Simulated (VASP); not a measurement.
# TiB2 (P6/mmm) in VASP: single point with r2SCAN

Aim: the single point of TiB2 with r2SCAN.

All numbers are computed with VASP 6.6.1; they aren't measurements. Logs are shortened: lines on timing, memory, paths and dates and some standing lists are left out, and cuts for length are marked.

### Step 1. The cell of the first run

It takes space group P6/mmm (No. 191, hexagonal). Conventional cell: a = 3.017 Å, b = 3.017 Å, c = 3.184 Å, α = 90.00°, β = 90.00°, γ = 120.00°. Ti (site symmetry 6/mmm) has 12 B at 2.36 Å and 8 Ti at 3.02 to 3.18 Å within 3.2 Å. B (site symmetry -6m2) has 3 B at 1.74 Å and 6 Ti at 2.36 Å within 2.4 Å.

### Step 2. Single point, r2SCAN

Contents of POSCAR:

```
TiB2
1.0
    3.0174023140      0.0000000029      0.0000000000
   -1.5087011595      2.6131470559      0.0000000000
    0.0000000000      0.0000000000      3.1843930487
Ti B
1 2
Direct
    0.0000000000      0.0000000000      0.0000000000
    0.3333333333      0.6666666667      0.5000000000
    0.6666666667      0.3333333333      0.5000000000
```

Contents of INCAR.step1:

```
PREC = Accurate
ENCUT = 550
ISMEAR = 0
SIGMA = 0.1
LREAL = F
LASPH = T
NELM = 120
NBANDS = 16
GGA = PE
ALGO = Normal
EDIFF = 1E-5
LWAVE = T
LCHARG = F
GGA_COMPAT = F
```

Contents of INCAR.step2:

```
PREC = Accurate
ENCUT = 550
EDIFF = 1E-6
ISMEAR = 0
SIGMA = 0.1
LREAL = F
LASPH = T
NELM = 120
ALGO = Normal
ISIF = 2
LWAVE = F
LCHARG = F
METAGGA = R2SCAN
LMIXTAU = T
NBANDS = 16
ISTART = 1
GGA_COMPAT = F
```

Contents of KPOINTS:

```
regular mesh
0
Gamma
  15 15 14
```

Potentials or basis: VASP PAW PBE potentials, release 64 (Ti_sv, B).

Run with:

```console
cat potpaw_PBE.64/Ti_sv/POTCAR potpaw_PBE.64/B/POTCAR > POTCAR
cp INCAR.step1 INCAR
mpirun -np 1 vasp_std > vasp.out
cp INCAR.step2 INCAR
mpirun -np 1 vasp_std > vasp.out
```

OUTCAR:

```text
PREC = Accurate
   ENCUT = 550
   EDIFF = 1E-6
   ISMEAR = 0
   LREAL = F
   LASPH = T
   NELM = 120
   ISIF = 2
   METAGGA = R2SCAN
   ISTART = 1

 ion  position               nearest neighbor table
   1  0.000  0.000  0.000-   2 2.36   3 2.36   2 2.36   3 2.36   2 2.36   2 2.36   3 2.36   3 2.36
                             3 2.36   3 2.36   2 2.36   2 2.36
   2  0.333  0.667  0.500-   3 1.74   3 1.74   3 1.74   1 2.36   1 2.36   1 2.36   1 2.36   1 2.36
                             1 2.36
   3  0.667  0.333  0.500-   2 1.74   2 1.74   2 1.74   1 2.36   1 2.36   1 2.36   1 2.36   1 2.36
                             1 2.36

  LATTYP: Found a hexagonal cell.
 ALAT       =     3.0174023140
 C/A-ratio  =     1.0553425488

  Lattice vectors:

 A1 = (   3.0174023140,   0.0000000029,   0.0000000000)
 A2 = (  -1.5087011595,   2.6131470559,   0.0000000000)
 A3 = (   0.0000000000,   0.0000000000,   3.1843930487)

Analysis of symmetry for initial positions (statically):
=====================================================================
 Subroutine PRICEL returns:
 Original cell was already a primitive cell.

 Routine SETGRP: Setting up the symmetry group for a
 hexagonal supercell.

 Subroutine GETGRP returns: Found 24 space group operations
 (whereof 24 operations were pure point group operations)
 out of a pool of 24 trial point group operations.

The static configuration has the point symmetry D_6h.

Analysis of symmetry for dynamics (positions and initial velocities):
=====================================================================
 Subroutine PRICEL returns:
 Original cell was already a primitive cell.

 Routine SETGRP: Setting up the symmetry group for a
 hexagonal supercell.

 Subroutine GETGRP returns: Found 24 space group operations
 (whereof 24 operations were pure point group operations)
 out of a pool of 24 trial point group operations.

The dynamic configuration has the point symmetry D_6h.

 Subroutine INISYM returns: Found 24 space group operations
 (whereof 24 operations are pure point group operations),
 and found     1 'primitive' translations

----------------------------------------------------------------------------------------

                                     Primitive cell

  volume of cell :      25.1087

  direct lattice vectors                    reciprocal lattice vectors
     3.017402314  0.000000003  0.000000000     0.331410894  0.191340169  0.000000000
[... 84 lines left out ...]
   LSORBIT =      F    spin-orbit coupling
   LASPH  =      T    aspherical Exc in radial PAW
   ENCUT  =  550.0 eV  40.42 Ry    6.36 a.u.   5.77  5.77  6.09*2*pi/ulx,y,z
   NELM   =    120;   NELMIN=  2; NELMDL=  0     # of ELM steps
   EDIFF  = 0.1E-05   stopping-criterion for ELM
   LREAL  =      F    real-space projection
   EDIFFG = 0.1E-04   stopping-criterion for IOM
   NSW    =      0    number of steps for IOM
   IBRION =     -1    ionic relax: 0-MD 1-quasi-New 2-CG
   NFREE  =      0    steps in history (QN), initial steepest desc. (CG)
   ISIF   =      2    stress and relaxation
   ISYM   =      2    0-nonsym 1-usesym 2-fastsym
   POTIM  = 0.5000    time-step for ionic-motion
   TEBEG  =    0.0;   TEEND  =   0.0 temperature during run
   PSTRESS=    0.0 pullay stress
   NELECT =      18.0000    total number of electrons
   NUPDOWN=      -1.0000    fix difference up-down
   EMIN   =  10.00;   EMAX   =-10.00  energy-range for DOS
   EFERMI =   0.00;   METHOD = LEGACY
   ISMEAR =     0;   SIGMA  =   0.10  broadening in eV -4-tet -1-fermi 0-gaus
   EFERMI_NEDOS =   21; number of points for ismear=-14 and -15
   IALGO  =     38    algorithm
   IMIX   =      4    mixing-type and parameters
     AMIX     =   0.40;   BMIX     =  1.00
     AMIX_MAG =   1.60;   BMIX_MAG =  1.00
  volume/ion in A,a.u.               =       8.37        56.48
  Fermi-wavevector in a.u.,A,eV,Ry     =   1.465180  2.768789 29.208354  2.146753
  Thomas-Fermi vector in A             =   2.581068
   LORBIT       =      0    0 simple, 1 ext, 2 COOP (PROOUT), +10 PAW based schemes
   METAGGA = R2SCAN    functional components
   LHFCALC =     F    Hartree Fock is set to
   AEXX    =    0.0000 exact exchange contribution
   IVDW    =     0    specifies the selected vdW correction
   LEPSILON=     F    determine dielectric tensor
   LRPA    =     F    only Hartree local field effects (RPA)
 non-spin polarized calculation
 Gauss-broadening in eV      SIGMA  =   0.10
  energy-cutoff  :      550.00
  volume of cell :       25.11
 maximum number of plane-waves:       750
 NGX is ok and might be reduce to    24

 number of electron      17.9999998 magnetization

 Free energy of the ion-electron system (eV)
  ---------------------------------------------------
  ext. energy  EPLUGINS =         0.00000000
  ---------------------------------------------------
  free energy    TOTEN  =       -30.96396415 eV

  energy without entropy =      -30.96216427  energy(sigma->0) =      -30.96306421

 E-fermi :  10.4051     XC(G=0): -13.8659

 val. band max:       10.3968928968   @ k =   0.0000   0.0000   0.3571
 cond. band min:      10.4131562399   @ k =   0.0667   0.0000   0.3571
 fundamental gap:      0.0162633431
 Fermi energy:        10.4051034003

 k-point     1 :       0.0000    0.0000    0.0000
  band No.  band energies     occupation
      1     -48.9401      2.00000
      2     -24.2547      2.00000
      3     -23.9251      2.00000
      4     -23.9251      2.00000
      5      -4.2131      2.00000
      6       7.4942      2.00000
[... 433 lines left out ...]
      3     -24.1707      2.00000
      4     -24.1261      2.00000
      5       0.6442      2.00000
      6       0.8531      2.00000
[... 8 lines left out ...]
     15      19.6798      0.00000
     16      20.9162      0.00000

 [... further k-points ...]
[... 5 lines left out ...]
  --------------------------------------------------------------------------------------
  -------------------------------------------------------------------------------------
  Total        0.6282612      0.6282612      1.1362718      0.0000000     -0.0000000     -0.0000000
  in kB       40.0891746     40.0891746     72.5051892      0.0000000     -0.0000000     -0.0000000
  external PRESSURE =      50.8945128 kB  Pullay stress =       0.0000000 kB

 VOLUME and BASIS-vectors are now :
 -----------------------------------------------------------------------------
  energy-cutoff  :      550.00
  volume of cell :       25.11
      direct lattice vectors                 reciprocal lattice vectors
     3.017402314  0.000000003  0.000000000     0.331410894  0.191340169  0.000000000
    -1.508701159  2.613147056  0.000000000    -0.000000000  0.382680338  0.000000000
     0.000000000  0.000000000  3.184393049     0.000000000  0.000000000  0.314031586

 POSITION                                       TOTAL-FORCE (eV/Angst)
 -----------------------------------------------------------------------------------
      0.00000      0.00000      0.00000         0.000000      0.000000     -0.000000
     -0.00000      1.74210      1.59220         0.000000      0.000000      0.000000
      1.50870      0.87105      1.59220        -0.000000     -0.000000     -0.000000
 -----------------------------------------------------------------------------------
    total drift:                               -0.000000      0.000000      0.000000

  FREE ENERGIE OF THE ION-ELECTRON SYSTEM (eV)
  ---------------------------------------------------
  free  energy   TOTEN  =       -30.9639641501 eV

  energy  without entropy=      -30.9621642687  energy(sigma->0) =      -30.96306421
```

OUTCAR.step1:

```text
PREC = Accurate
   ENCUT = 550
   ISMEAR = 0
   LREAL = F
[... 686 lines left out ...]
      0.00000      0.00000      0.00000        -0.000000      0.000000      0.000000
     -0.00000      1.74210      1.59220        -0.000000      0.000000     -0.000000
      1.50870      0.87105      1.59220         0.000000     -0.000000      0.000000
 -----------------------------------------------------------------------------------
    total drift:                               -0.000000      0.000000      0.000000

  FREE ENERGIE OF THE ION-ELECTRON SYSTEM (eV)
  ---------------------------------------------------
  free  energy   TOTEN  =       -24.4195420498 eV

  energy  without entropy=      -24.4176944474  energy(sigma->0) =      -24.41861825
```

It took 7 min on 1 thread of Intel Xeon 8481C, shared host; peak memory 0.22 GiB.

What came out:

- Free energy: -30.9640 eV
- Pressure: 5.1 GPa
- Band gap on the k mesh: zero (bands 9 and 10 overlap by 0.66 eV)

Levels at points of the mesh, in eV from the Fermi level:
```csv
k point,band 5,band 6,band 7,band 8,band 9,band 10,band 11,band 12,band 13,band 14
"(0.00, 0.00, 0.00)",-14.62,-2.91,-2.91,-2.51,-2.24,2.04,2.04,4.01,4.01,5.93
"(0.00, 0.00, 0.50)",-12.55,-8.24,-0.69,-0.69,-0.31,-0.31,0.46,0.46,1.92,6.81
```

Caveat: the cell stands under pressure; the PAW data sets were made with another functional, which shifts forces and pressure a little.
